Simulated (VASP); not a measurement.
# Co (P6_3/mmc) in VASP: further runs

Runs on Co. Level: PBE. Tasks: single point.

All numbers are computed with VASP 6.6.1; they aren't measurements. Logs are shortened: lines on timing, memory, paths and dates and some standing lists are left out, and cuts for length are marked.

**1. The cell of the first run**

It takes space group P6_3/mmc (No. 194, hexagonal). Conventional cell: a = 2.471 Å, b = 2.471 Å, c = 8.088 Å, α = 90.00°, β = 90.00°, γ = 120.00°. Within 3.3 Å of Co (site symmetry -6m2) lie 12 Co at 2.47 Å. Co (site symmetry -3m) has 12 Co at 2.47 Å within 3.3 Å.

**2. Single point, PBE**

INCAR reads:

```
ALGO     = Normal         # electronic algorithm
EDIFF    = 1E-6           # SCF threshold, eV
ENCUT    = 600            # plane-wave cutoff, eV
GGA      = PE             # functional
GGA_COMPAT= F            
ISIF     = 2              # what is computed and relaxed
ISMEAR   = -1             # smearing method
LASPH    = T              # aspherical terms in the spheres
LCHARG   = T              # write CHGCAR
LELF     = T              # ELF
LREAL    = F              # projectors in reciprocal space
LVHAR    = T            
LWAVE    = F              # write WAVECAR
NBANDS   = 42             # bands
NELM     = 120            # most SCF steps
PREC     = Accurate       # precision mode
SIGMA    = 0.05           # smearing width, eV
```

KPOINTS reads:

```
k-points
0
Gamma
  12 12 4
```

POSCAR reads:

```
Co
1.0
    2.4705617809      0.0000000000      0.0000000000
   -1.2352808905      2.1395692639      0.0000000000
    0.0000000000      0.0000000000      8.0882338000
Co
4
Direct
    0.6666666667      0.3333333333      0.7500000000
    0.0000000000      0.0000000000      0.5000000000
    0.3333333333      0.6666666667      0.2500000000
    0.0000000000      0.0000000000      0.0000000000
```

Potentials or basis: VASP PAW PBE potentials, release 64 (Co_sv).

The run is started by

```bash
$ cat potpaw_PBE.64/Co_sv/POTCAR > POTCAR
$ mpirun -np 1 vasp_std > vasp.out
```

OUTCAR:

```text
EDIFF = 1E-6
   ENCUT = 600
   GGA = PE
   ISIF = 2
   ISMEAR = -1
   LASPH = T
   LREAL = F
   NELM = 120
   PREC = Accurate

 ion  position               nearest neighbor table
   1  0.667  0.333  0.750-   2 2.47   4 2.47   2 2.47   4 2.47   2 2.47   4 2.47
   2  0.000  0.000  0.500-   1 2.47   3 2.47   1 2.47   3 2.47   1 2.47   3 2.47
   3  0.333  0.667  0.250-   2 2.47   4 2.47   2 2.47   4 2.47   2 2.47   4 2.47
   4  0.000  0.000  0.000-   1 2.47   3 2.47   1 2.47   3 2.47   1 2.47   3 2.47

  LATTYP: Found a hexagonal cell.
 ALAT       =     2.4705617809
 C/A-ratio  =     3.2738439745

  Lattice vectors:

 A1 = (   2.4705617809,   0.0000000000,   0.0000000000)
 A2 = (  -1.2352808905,   2.1395692639,   0.0000000000)
 A3 = (   0.0000000000,   0.0000000000,   8.0882338000)

Analysis of symmetry for initial positions (statically):
=====================================================================
 Subroutine PRICEL returns:
 Original cell was already a primitive cell.

 Routine SETGRP: Setting up the symmetry group for a
 hexagonal supercell.

 Subroutine GETGRP returns: Found 24 space group operations
 (whereof 12 operations were pure point group operations)
 out of a pool of 24 trial point group operations.

The static configuration has the point symmetry D_3d.
 The point group associated with its full space group is D_6h.

Analysis of symmetry for dynamics (positions and initial velocities):
=====================================================================
 Subroutine PRICEL returns:
 Original cell was already a primitive cell.

 Routine SETGRP: Setting up the symmetry group for a
 hexagonal supercell.

 Subroutine GETGRP returns: Found 24 space group operations
 (whereof 12 operations were pure point group operations)
 out of a pool of 24 trial point group operations.

The dynamic configuration has the point symmetry D_3d.
 The point group associated with its full space group is D_6h.

 Subroutine INISYM returns: Found 24 space group operations
 (whereof 12 operations are pure point group operations),
 and found     1 'primitive' translations

----------------------------------------------------------------------------------------

                                     Primitive cell

[... 90 lines left out ...]
   LSORBIT =      F    spin-orbit coupling
   LASPH  =      T    aspherical Exc in radial PAW
   ENCUT  =  600.0 eV  44.10 Ry    6.64 a.u.   4.93  4.93 16.15*2*pi/ulx,y,z
   NELM   =    120;   NELMIN=  2; NELMDL= -5     # of ELM steps
   EDIFF  = 0.1E-05   stopping-criterion for ELM
   LREAL  =      F    real-space projection
   EDIFFG = 0.1E-04   stopping-criterion for IOM
   NSW    =      0    number of steps for IOM
   IBRION =     -1    ionic relax: 0-MD 1-quasi-New 2-CG
   NFREE  =      0    steps in history (QN), initial steepest desc. (CG)
   ISIF   =      2    stress and relaxation
   ISYM   =      2    0-nonsym 1-usesym 2-fastsym
   POTIM  = 0.5000    time-step for ionic-motion
   TEBEG  =    0.0;   TEEND  =   0.0 temperature during run
   PSTRESS=    0.0 pullay stress
   NELECT =      68.0000    total number of electrons
   NUPDOWN=      -1.0000    fix difference up-down
   EMIN   =  10.00;   EMAX   =-10.00  energy-range for DOS
   EFERMI =   0.00;   METHOD = LEGACY
   ISMEAR =    -1;   SIGMA  =   0.05  broadening in eV -4-tet -1-fermi 0-gaus
   EFERMI_NEDOS =   21; number of points for ismear=-14 and -15
   IALGO  =     38    algorithm
   IMIX   =      4    mixing-type and parameters
     AMIX     =   0.40;   BMIX     =  1.00
     AMIX_MAG =   1.60;   BMIX_MAG =  1.00
  volume/ion in A,a.u.               =      10.69        72.13
  Fermi-wavevector in a.u.,A,eV,Ry     =   1.910964  3.611199 49.685539  3.651784
  Thomas-Fermi vector in A             =   2.947679
   LORBIT       =      0    0 simple, 1 ext, 2 COOP (PROOUT), +10 PAW based schemes
   GGA     = PE    functional components
   LHFCALC =     F    Hartree Fock is set to
   AEXX    =    0.0000 exact exchange contribution
   IVDW    =     0    specifies the selected vdW correction
   LEPSILON=     F    determine dielectric tensor
   LRPA    =     F    only Hartree local field effects (RPA)
 non-spin polarized calculation
  energy-cutoff  :      600.00
  volume of cell :       42.75
 maximum number of plane-waves:      1473
 NGX is ok and might be reduce to    20
   NGX =  9   NGY =  9   NGZ = 33

 number of electron      68.0000018 magnetization

 Free energy of the ion-electron system (eV)
  ---------------------------------------------------
  ext. energy  EPLUGINS =         0.00000000
  ---------------------------------------------------
  free energy    TOTEN  =       -27.63876407 eV

  energy without entropy =      -27.55996622  energy(sigma->0) =      -27.59936514

 E-fermi :  12.1395     XC(G=0): -14.0092

 val. band max:       12.1328847857   @ k =   0.2500   0.0833   0.2500
 cond. band min:      12.1581970158   @ k =   0.3333   0.3333   0.2500
 fundamental gap:      0.0253122301
 Fermi energy:        12.1394819402

 k-point     1 :       0.0000    0.0000    0.0000
  band No.  band energies     occupation
      1     -82.9490      2.00000
      2     -82.9215      2.00000
      3     -82.9174      2.00000
      4     -82.8898      2.00000
      5     -46.3604      2.00000
      6     -46.1941      2.00000
[... 1069 lines left out ...]
     41      21.0472      0.00000
     42      22.3203      0.00000

 [... further k-points ...]

------------------------ aborting loop because EDIFF is reached ----------------------------------------

  FORCE on cell =-STRESS in cart. coord.  units (eV):
  Direction    XX          YY          ZZ          XY          YZ          ZX
  --------------------------------------------------------------------------------------
  -------------------------------------------------------------------------------------
  Total       -3.0764236     -3.0764236     -3.4880814      0.0000000      0.0000000      0.0000000
  in kB     -115.2871636   -115.2871636   -130.7137981      0.0000000      0.0000000      0.0000000
  external PRESSURE =    -120.4293751 kB  Pullay stress =       0.0000000 kB

 VOLUME and BASIS-vectors are now :
 -----------------------------------------------------------------------------
  energy-cutoff  :      600.00
  volume of cell :       42.75
      direct lattice vectors                 reciprocal lattice vectors
     2.470561781  0.000000000  0.000000000     0.404766239  0.233691897  0.000000000
    -1.235280890  2.139569264  0.000000000     0.000000000  0.467383794  0.000000000
     0.000000000  0.000000000  8.088233800     0.000000000  0.000000000  0.123636386

 POSITION                                       TOTAL-FORCE (eV/Angst)
 -----------------------------------------------------------------------------------
      1.23528      0.71319      6.06618         0.000000     -0.000000     -0.000000
      0.00000      0.00000      4.04412         0.000000     -0.000000     -0.000000
     -0.00000      1.42638      2.02206        -0.000000      0.000000      0.000000
      0.00000      0.00000      0.00000         0.000000     -0.000000     -0.000000
 -----------------------------------------------------------------------------------
    total drift:                                0.000000     -0.000000      0.000000

  FREE ENERGIE OF THE ION-ELECTRON SYSTEM (eV)
  ---------------------------------------------------
  free  energy   TOTEN  =       -27.6387640676 eV

  energy  without entropy=      -27.5599662191  energy(sigma->0) =      -27.59936514
```

stdout:

```text
POSCAR found type information on POSCAR Co
 POSCAR found :  1 types and       4 ions
 scaLAPACK will be used
 LDA part: xc-table for (Slater+PW92), standard interpolation
 POSCAR, INCAR and KPOINTS ok, starting setup
 FFT: planning ... GRIDC
 FFT: planning ... GRID_SOFT
 FFT: planning ... GRID
 WAVECAR not read
 entering main loop
```

Wall time 2 min (1 thread of Intel Xeon Platinum 8259CL at 2.50GHz (Skylake/Cascade Lake), shared host); peak memory 0.22 GiB.

What came out:

| Quantity | Value |
| --- | --- |
| Free energy | -27.6388 eV |
| Pressure | -12.0 GPa |
| Band gap on the k mesh | zero (band 34 reaches 12.60 eV, above the bottom of band 35 at 11.47 eV) |

Levels at points of the mesh, in eV from the Fermi level:
```tsv
k point	band 31	band 32	band 33	band 34	band 35	band 36	band 37	band 38
(0.00, 0.00, 0.00)	-1.55	-0.80	-0.80	-0.44	-0.44	-0.23	-0.18	-0.18
(0.50, 0.00, 0.00)	0.32	0.34	0.37	0.46	0.46	0.47	0.48	1.55
(0.00, 0.00, 0.50)	-1.61	-1.61	-0.62	-0.62	-0.62	-0.62	0.06	0.06
(0.50, 0.00, 0.50)	-0.04	-0.04	0.34	0.34	0.45	0.45	1.82	1.82
```

Caveat: the run has no spin polarisation. Spin polarisation is off, so any magnetic state and its effect on volume and gap are missing.

**3. Single point, PBE, collinear spin, ferromagnetic start**

This run uses another cell than the first one, of 10.81 Å³/atom, 1.012 times its volume.

INCAR reads:

```
  ALGO = Normal
  EDIFF = 1E-7
  ENCUT = 520
  GGA = PE
  ISIF = 2
  ISMEAR = -1
  ISPIN = 2
  LASPH = T
  LCHARG = F
  LMAXMIX = 4
  LORBIT = 11
  LREAL = F
  LWAVE = F
  MAGMOM = 2 2 2 2
  NBANDS = 30
  NELM = 150
  PREC = Accurate
  SIGMA = 0.05
```

KPOINTS is that of step 2.

POSCAR reads:

```
Co
1.0
    2.4904239041      0.0000000000      0.0000000000
   -1.2452119521      2.1567703671      0.0000000000
    0.0000000000      0.0000000000      8.0537759414
Co
4
Direct
    0.6666666667      0.3333333333      0.7500000000
    0.0000000000      0.0000000000      0.5000000000
    0.3333333333      0.6666666667      0.2500000000
    0.0000000000      0.0000000000      0.0000000000
```

Potentials or basis: VASP PAW PBE potentials, release 64 (Co).

The run is started by

```bash
$ cat potpaw_PBE.64/Co/POTCAR > POTCAR
$ mpirun -np 1 vasp_std > vasp.out
```

It took 6.8 min on 1 thread of AMD EPYC 7R13, shared host; peak memory 0.21 GiB.

It converged, with:

- Free energy: -28.1305 eV
- Pressure: 1.2 GPa
- Net moment: 6.61 μB per cell
- Site moments: Co +1.68, +1.66 μB
- Valence electrons inside the program's atomic spheres: Co 8.28

Levels at points of the mesh, in eV from the Fermi level:
Spin up:
```csv
k point,band 20,band 21,band 22,band 23,band 24,band 25
"(0.00, 0.00, 0.00)",-1.21,-1.21,-0.81,-0.81,-0.15,6.32
"(0.50, 0.00, 0.00)",-0.55,0.24,1.36,2.42,3.05,6.91
"(0.00, 0.00, 0.50)",-1.68,-0.98,-0.98,-0.98,-0.98,9.38
"(0.50, 0.00, 0.50)",-0.61,1.20,1.20,2.76,2.76,7.29
```
Spin down:
```csv
k point,band 12,band 13,band 14,band 15,band 16,band 17
"(0.00, 0.00, 0.00)",-0.82,-0.82,-0.78,-0.78,-0.19,0.05
"(0.50, 0.00, 0.00)",-0.11,-0.07,0.50,1.17,1.21,1.22
"(0.00, 0.00, 0.50)",-1.03,-0.94,-0.94,-0.94,-0.94,0.24
"(0.50, 0.00, 0.50)",-0.84,-0.22,-0.22,0.82,0.82,1.18
```

**4. Single point, PBE, collinear spin, ferromagnetic start**

INCAR reads:

```
SYSTEM = Co
ALGO     = Normal         ! electronic algorithm
EDIFF    = 1E-6           ! SCF threshold, eV
ENCUT    = 520            ! plane-wave cutoff, eV
GGA      = PE             ! functional
ISIF     = 2              ! what is computed and relaxed
ISMEAR   = 0              ! smearing method
ISPIN    = 2              ! spin polarisation
LASPH    = .TRUE.         ! aspherical terms in the spheres
LCHARG   = .FALSE.        ! write CHGCAR
LMAXMIX  = 4              ! l up to which the mixer works
LORBIT   = 11             ! projections on sites
LREAL    = .FALSE.        ! projectors in reciprocal space
LWAVE    = .FALSE.        ! write WAVECAR
MAGMOM   = 2 2 2 2        ! initial moments
NBANDS   = 30             ! bands
NELM     = 150            ! most SCF steps
PREC     = Accurate       ! precision mode
SIGMA    = 0.013000000000000001 ! smearing width, eV
```

KPOINTS reads:

```
k-points
0
G
  12 12 4
  0 0 0
```

POSCAR reads:

```
Co
1.0
    2.4705617809      0.0000000000      0.0000000000
   -1.2352808905      2.1395692639      0.0000000000
    0.0000000000      0.0000000000      8.0882338000
Co
4
Direct
    0.6666666667      0.3333333333      0.7500000000
    0.0000000000      0.0000000000      0.5000000000
    0.3333333333      0.6666666667      0.2500000000
    0.0000000000      0.0000000000      0.0000000000
```

Potentials or basis: VASP PAW PBE potentials, release 64 (Co).

The run is started by

```bash
$ cat potpaw_PBE.64/Co/POTCAR > POTCAR
$ mpirun -np 1 vasp_std > vasp.out
```

OUTCAR:

```text
SYSTEM = Co
   EDIFF = 1E-6
   ENCUT = 520
   GGA = PE
   ISIF = 2
   ISMEAR = 0
   ISPIN = 2
   LASPH = .TRUE.
   LORBIT = 11
   LREAL = .FALSE.
   NELM = 150
   PREC = Accurate

 ion  position               nearest neighbor table
   1  0.667  0.333  0.750-   2 2.47   4 2.47   2 2.47   4 2.47   2 2.47   4 2.47
   2  0.000  0.000  0.500-   1 2.47   3 2.47   1 2.47   3 2.47   1 2.47   3 2.47
   3  0.333  0.667  0.250-   2 2.47   4 2.47   2 2.47   4 2.47   2 2.47   4 2.47
   4  0.000  0.000  0.000-   1 2.47   3 2.47   1 2.47   3 2.47   1 2.47   3 2.47

  LATTYP: Found a hexagonal cell.
 ALAT       =     2.4705617809
 C/A-ratio  =     3.2738439745

  Lattice vectors:

 A1 = (   2.4705617809,   0.0000000000,   0.0000000000)
 A2 = (  -1.2352808905,   2.1395692639,   0.0000000000)
 A3 = (   0.0000000000,   0.0000000000,   8.0882338000)

Analysis of symmetry for initial positions (statically):
=====================================================================
[... 1005 lines left out ...]
      6       8.8649      1.00000
[... 781 lines left out ...]
     29      25.6828      0.00000
     30      26.5656      0.00000

 [... further k-points ...]
[... 5 lines left out ...]
  --------------------------------------------------------------------------------------
  -------------------------------------------------------------------------------------
  Total        1.3914122      1.3914122      0.2307863     -0.0000000      0.0000000      0.0000000
  in kB       52.1423518     52.1423518      8.6485812     -0.0000000      0.0000000      0.0000000
  external PRESSURE =      37.6444283 kB  Pullay stress =       0.0000000 kB

 VOLUME and BASIS-vectors are now :
 -----------------------------------------------------------------------------
  energy-cutoff  :      520.00
  volume of cell :       42.75
      direct lattice vectors                 reciprocal lattice vectors
     2.470561781  0.000000000  0.000000000     0.404766239  0.233691897  0.000000000
    -1.235280890  2.139569264  0.000000000     0.000000000  0.467383794  0.000000000
     0.000000000  0.000000000  8.088233800     0.000000000  0.000000000  0.123636386

 POSITION                                       TOTAL-FORCE (eV/Angst)
 -----------------------------------------------------------------------------------
      1.23528      0.71319      6.06618        -0.000000      0.000000     -0.000000
      0.00000      0.00000      4.04412         0.000000      0.000000     -0.000000
     -0.00000      1.42638      2.02206        -0.000000     -0.000000      0.000000
      0.00000      0.00000      0.00000         0.000000      0.000000     -0.000000
 -----------------------------------------------------------------------------------
    total drift:                                0.000000     -0.000000      0.000000

  FREE ENERGIE OF THE ION-ELECTRON SYSTEM (eV)
  ---------------------------------------------------
  free  energy   TOTEN  =       -28.1007137953 eV

  energy  without entropy=      -28.1002296105  energy(sigma->0) =      -28.10047170

 total charge

# of ion       s       p       d       tot
------------------------------------------
    1        0.497   0.539   7.263   8.298
    2        0.498   0.535   7.272   8.304
    3        0.497   0.539   7.263   8.298
    4        0.498   0.535   7.272   8.304
--------------------------------------------------
tot          1.988   2.148  29.069  33.205

 magnetization (x)

# of ion       s       p       d       tot
------------------------------------------
    1       -0.013  -0.052   1.737   1.672
    2       -0.013  -0.049   1.710   1.649
    3       -0.013  -0.052   1.737   1.672
    4       -0.013  -0.049   1.710   1.649
--------------------------------------------------
tot         -0.052  -0.201   6.896   6.643
```

stdout:

```text
POSCAR found type information on POSCAR Co
 POSCAR found :  1 types and       4 ions
 scaLAPACK will be used
 LDA part: xc-table for (Slater+PW92), standard interpolation
 POSCAR, INCAR and KPOINTS ok, starting setup
 FFT: planning ... GRIDC
 FFT: planning ... GRID_SOFT
 FFT: planning ... GRID
 WAVECAR not read
 entering main loop
```

It took 89 s on 1 thread of AMD EPYC 9R45 (Zen 5), shared host; peak memory 0.2 GiB.

Results:

```yaml
Free_energy: -28.1007 eV
Pressure: 3.8 GPa
Net_moment: 6.58 μB per cell
Site_moments: Co +1.67, +1.65 μB
Valence_electrons_inside_the_program's_atomic_spheres: Co 8.30
```

Stress tensor (GPa, compression positive):
```
5.21 0.00 0.00
0.00 5.21 0.00
0.00 0.00 0.86
```

**5. Summary**

| potentials or basis | spin | cell | cutoff (eV) | smearing | second run | gap on the mesh (eV) | pressure (GPa) | moment (μB) |
| --- | --- | --- | --- | --- | --- | --- | --- | --- |
| VASP PAW PBE potentials, release 64 (Co_sv) | off | a = 2.471, b = 2.471, c = 8.088 Å, angles 90.0, 90.0, 120.0°, 4 atoms | 600 | fermi-dirac 0.05 eV | valence_matched | none | -12.0 | - |
| VASP PAW PBE potentials, release 64 (Co) | collinear, ferromagnetic start | a = 2.490, b = 2.490, c = 8.054 Å, angles 90.0, 90.0, 120.0°, 4 atoms | 520 | fermi-dirac 0.05 eV | - | none | 1.2 | 6.61 |
| VASP PAW PBE potentials, release 64 (Co) | collinear, ferromagnetic start | a = 2.471, b = 2.471, c = 8.088 Å, angles 90.0, 90.0, 120.0°, 4 atoms | 520 | gaussian 0.013 eV | - | none | 3.8 | 6.58 |

Alike in all rows: task single point; level PBE; k mesh 12 × 12 × 4.

Absolute energies hang on the potentials; compare differences alone.
